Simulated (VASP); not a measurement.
## Cr: single point with PBE

Cr:

```
Cr
1.0
     3.01870    0.00000    0.00000
     0.00000    2.80511    0.00000
     0.00000    0.00000    2.80511
Cr
2
Cartesian
  0.0000 0.0000 0.0000
  1.5093 1.4026 1.4026
```

This cell differs from its parent crystal: uniaxial strain along a: +6.0 %.

```json
{
 "Program": "VASP 6.6.1",
 "Task": "single point",
 "Functional": "PBE",
 "Potentials or basis": "VASP PAW PBE potentials, release 64 (Cr_pv)",
 "Cutoff": "520 eV",
 "k mesh": "18 × 18 × 18",
 "Occupations": "gaussian, width 0.1 eV",
 "Spin": "no spin polarisation"
}
```

```yaml
Pressure: -6.5 GPa
Band_gap_on_the_k_mesh: zero (band 12 reaches 12.06 eV, above the bottom of band 13 at 10.15 eV)
```

Stress tensor (GPa, compression positive):
```
-21.00   0.00   0.00
  0.00   0.77   0.00
  0.00   0.00   0.77
```

Levels at points of the mesh, in eV from the Fermi level:
```
           k point  band 10  band 11  band 12  band 13  band 14  band 15
(0.00, 0.00, 0.00)    -1.03    -1.03    -0.48     0.77     1.34     2.26
(0.50, 0.00, 0.00)    -1.86    -0.18    -0.18    -0.18    -0.18     0.81
(0.00, 0.50, 0.00)    -1.66    -0.74    -0.74    -0.27    -0.27     0.60
(0.50, 0.50, 0.00)    -2.11     0.71     0.71     0.85     0.85     1.50
(0.00, 0.50, 0.50)    -2.79     1.48     1.48     1.50     1.50     1.63
(0.50, 0.50, 0.50)    -2.17    -2.17    -2.17     1.30     1.30     1.66
```

Wall time 90 s on 1 thread of Intel(R) Xeon(R) 6975P-C (Granite Rapids), with other jobs on the host, peak memory 0.3 GiB.

Caveat: the cell differs from its parent crystal (uniaxial strain along a: +6.0 %); the run has no spin polarisation. Spin polarisation is off, so any magnetic state and its effect on volume and gap are missing.
